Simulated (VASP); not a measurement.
A run of VASP 6.6.1:

Contents of INCAR:

```
SYSTEM = AlAs
PREC     = Accurate       ! precision mode
ENCUT    = 400            ! plane-wave cutoff, eV
EDIFF    = 1E-6           ! SCF threshold, eV
ISMEAR   = 0              ! smearing method
SIGMA    = 0.05           ! smearing width, eV
LREAL    = .False.        ! projectors in reciprocal space
LASPH    = .True.         ! aspherical terms in the spheres
NELM     = 120            ! most SCF steps
ALGO     = Normal         ! electronic algorithm
ISIF     = 2              ! what is computed and relaxed
LWAVE    = .False.        ! write WAVECAR
LCHARG   = .False.        ! write CHGCAR
LDIPOL   = .True.       
IDIPOL   = 3            
DIPOL    = 0.5 0.5 0.391
GGA      = PE             ! functional
IVDW     = 12             ! dispersion correction
NBANDS   = 16             ! bands
GGA_COMPAT= .False.      
NELMDL   = -8
```

Contents of KPOINTS:

```
regular mesh
0
Gamma
  9 9 1
  0 0 0
```

POSCAR

```
AlAs
1.0
    4.0381638309      0.0000000000      0.0000000000
   -2.0190819154      3.4971524622      0.0000000000
    0.0000000000      0.0000000000     18.4172773539
Al As
2 2
Direct
    0.3333333333      0.6666666667      0.2692384212
    0.6666666667      0.3333333333      0.5368479371
    0.6666666667      0.3333333333      0.2443357894
    1.0000000000      0.0000000000      0.5119453053
```

Potentials or basis: VASP PAW PBE potentials, release 64 (Al, As).

The run is started by

```bash
$ cat potpaw_PBE.64/Al/POTCAR potpaw_PBE.64/As/POTCAR > POTCAR
$ mpirun -np 1 vasp_std > vasp.out
```

Hardware: 1 thread of Intel(R) Xeon(R) 6975P-C (Granite Rapids), on a shared host.

Task: Estimate the wall time of this run.

Result: Run time: 28 s on 1 thread of Intel(R) Xeon(R) 6975P-C (Granite Rapids) (shared host), peak memory 0.29 GiB. Counts: scf iterations 24, k points 12.
